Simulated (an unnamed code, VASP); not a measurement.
**Al4Pt: VASP beside the unnamed code**

```
Al Pt
1.0
     0.00000    3.38581    3.38581
     3.38581    0.00000    3.38581
     3.38581    3.38581    0.00000
Al Pt
4 1
Cartesian
  5.7933 5.7933 5.7933
  4.3641 4.3641 5.7933
  4.3641 5.7933 4.3641
  5.7933 4.3641 4.3641
  3.3858 3.3858 3.3858
```

Alike in both runs: task relaxation of cell and atoms; functional PBE; k mesh 4 × 4 × 4; occupations gaussian, width 0.1 eV; no spin polarisation.

```csv
,VASP,unnamed code
version,VASP 6.6.1,unnamed code
potentials or method,"VASP PAW PBE potentials, release 64 (Al, Pt), cutoff 600 eV","scalar-relativistic, plane waves, PAW"
valence electrons in the cell,22,30
```

|  | VASP | unnamed code | unnamed code less VASP |
| --- | --- | --- | --- |
| gap on the k mesh at the Fermi level, each at its own relaxed structure (eV) | none | none | - |
| relaxed volume (Å³/atom) | 18.87 | 18.75 | -0.120 |
| relaxed length of the cell vector where the two differ most in proportion (Å) | 5.110 | 5.099 | -0.0109 |

A gap of «none» marks a metal or a gap that the smearing closes. VASP's potentials hold 22 valence electrons a cell and the unnamed code's 30, so a difference there can come from the potentials and not from the codes.

The k mesh is coarse, so the values compare programs but aren't converged. Spin-orbit coupling is off throughout. Noted on VASP's run: the volume moved by over 15 %.

Time and hardware:

- unnamed code: 11 s of wall time on 1 thread of an Arm Neoverse V1, started by `dft run input.yaml --threads 1 --pin off --max-ram 2560MiB --backend cpu --events-out ev --progress --plain --runs-dir out`.

Each run was timed once on a shared host, so it is rough. The unnamed code's time covers its whole relaxation, of 6 steps. The unnamed code was a development build. These times show the scale of the cost.
